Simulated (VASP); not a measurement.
# ZnSe: single point with PBE+D3(BJ)

System: ZnSe, a slab with vacuum.

```
CELL_PARAMETERS angstrom
4.06540 0.00000 0.00000
-2.03270 3.52074 0.00000
0.00000 0.00000 18.01250
ATOMIC_POSITIONS crystal
Zn 0.33333 0.66667 0.26405
Zn 0.33333 0.66667 0.46426
Se 0.66667 0.33333 0.24983
Se 0.00000 0.00000 0.45003
```

This cell differs from its parent crystal: layers slid over each other.

```yaml
Program: VASP 6.6.1
Task: single point
Functional: PBE
Dispersion: D3(BJ)
Potentials_or_basis: VASP PAW PBE potentials, release 64 (Zn, Se)
Cutoff: 400 eV
k_mesh: 9 × 9 × 1
Occupations: gaussian, width 0.05 eV
Spin: no spin polarisation
```

* Largest force: 0.029 eV/Å
* Band gap on the k mesh: 1.29 eV
* Dispersion energy per atom: -0.202 eV

Forces in eV/Å, atoms in the order of the input:
```
Zn   0.000  0.000  0.029
Zn   0.000  0.000  0.011
Se   0.000  0.000 -0.019
Se   0.000  0.000 -0.022
```

Levels at points of the mesh, in eV from the valence-band top:
| k point | band 14 | band 15 | band 16 | band 17 | band 18 | band 19 | band 20 | band 21 | band 22 | band 23 |
| --- | --- | --- | --- | --- | --- | --- | --- | --- | --- | --- |
| (0.00, 0.00, 0.00) | -1.08 | -0.53 | -0.53 | 0.00 | 0.00 | 1.29 | 2.14 | 4.49 | 5.68 | 6.10 |

It took 72 s on 1 thread of Intel(R) Xeon(R) Platinum 8559C (Emerald Rapids) (shared host), peak memory 0.32 GiB.

Caveat: the cell differs from its parent crystal (layers slid over each other).
